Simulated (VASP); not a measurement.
Set up this calculation in VASP 6.6.1, as the native input.

```yaml
Task: single point
Functional: LDA
Potentials_or_basis: VASP PAW LDA potentials, release 64 (Si)
Cutoff: 500 eV
k_mesh: 12 × 12 × 12
Occupations: gaussian, width 0.01 eV
Spin: no spin polarisation
Dipole_correction: no
Further_INCAR_settings: ALGO = Normal; EDIFF = 1e-06; NBANDS = 11
```

The structure of Si lies in POSCAR:

```
Si
1.0
    0.0000000000      2.6875738825      2.6875738825
    2.6875738825      0.0000000000      2.6875738825
    2.6875738825      2.6875738825      0.0000000000
Si
2
Direct
    0.0000000000      0.0000000000      0.0000000000
    0.2500000000      0.2500000000      0.2500000000
```

One way to write it, as run:

INCAR

```
  PREC = Accurate
  ENCUT = 500
  EDIFF = 1E-6
  ISMEAR = 0
  SIGMA = 0.01
  LREAL = False
  LASPH = True
  NELM = 120
  ALGO = Normal
  ISIF = 2
  LWAVE = False
  LCHARG = False
  GGA = CA
  NBANDS = 11
  GGA_COMPAT = False
```

KPOINTS

```
Automatic mesh
0
Gamma
  12 12 12
```

Potentials or basis: VASP PAW LDA potentials, release 64 (Si).

The run is started by

```sh
$ cat potpaw_LDA.64/Si/POTCAR > POTCAR
$ mpirun -np 1 vasp_std > vasp.out
```

Results of the run:

- Pressure: 1.5 GPa
- Band gap on the k mesh: 0.42 eV (least direct gap 2.54 eV)

Run time: 18 s on 1 thread of Intel Xeon 8481C, on a shared host, peak memory 0.14 GiB.
